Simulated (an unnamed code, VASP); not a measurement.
# Li3Ta in VASP and in the unnamed code

```
Li Ta
1.0
     5.36910    0.00000    0.00000
    -2.68455    4.64978    0.00000
     0.00000    0.00000    4.30953
Li Ta
6 2
Cartesian
  2.6846 3.0968 1.0774
  -1.3396 3.8733 3.2321
  1.3450 0.7765 1.0774
  0.0000 1.5530 3.2321
  4.0241 0.7765 1.0774
  1.3396 3.8733 3.2321
  0.0000 3.0999 1.0774
  2.6846 1.5499 3.2321
```

Alike in both runs: task single point; functional PBE; k mesh 6 × 6 × 4; occupations gaussian, width 0.1 eV; no spin polarisation.

|  | VASP | unnamed code |
| --- | --- | --- |
| version | VASP 6.6.1 | unnamed code |
| potentials or method | VASP PAW PBE potentials, release 64 (Li_sv, Ta_pv) | scalar-relativistic, plane waves, PAW |
| plane-wave cutoff (eV) | 520 | 420 |
| valence electrons in the cell | 40 | 44 |

The unnamed code gave:

- gap on the k mesh at the Fermi level (eV): none
- rms of the force components (eV/Å): 0.146

Q: Estimate VASP's values.

A: gap on the k mesh at the Fermi level (eV): none; rms of the force components (eV/Å): 0.145.

Atom by atom the forces differ by 0.000 eV/Å (rms over components). A gap of «none» marks a metal or a gap that the smearing closes. VASP's potentials hold 40 valence electrons a cell and the unnamed code's 44, so a difference there can come from the potentials and not from the codes.

The k mesh is coarse, so the values compare programs but aren't converged. Spin-orbit coupling is off throughout. Noted on VASP's run: the cutoff is under 1.25 times that of the potentials, so the pressure is a little rough.

Cost of the runs:

|  | VASP | unnamed code |
| --- | --- | --- |
| wall time | not given | 3.8 s |
| run on | 1 core | 1 thread |
| processor | virtual AMD Turin | Arm Neoverse V1 |
| launch command | `mpirun -np 1 vasp_std > vasp.out` | `dft run input.yaml --threads 1 --pin off --max-ram 2560MiB --backend cpu --events-out ev --progress --plain --runs-dir out` |

Each time is that of a single run on a host shared with other jobs, which can slow it. A run may also have computed things that aren't shown. The unnamed code was a development build. These times show the scale of the cost.
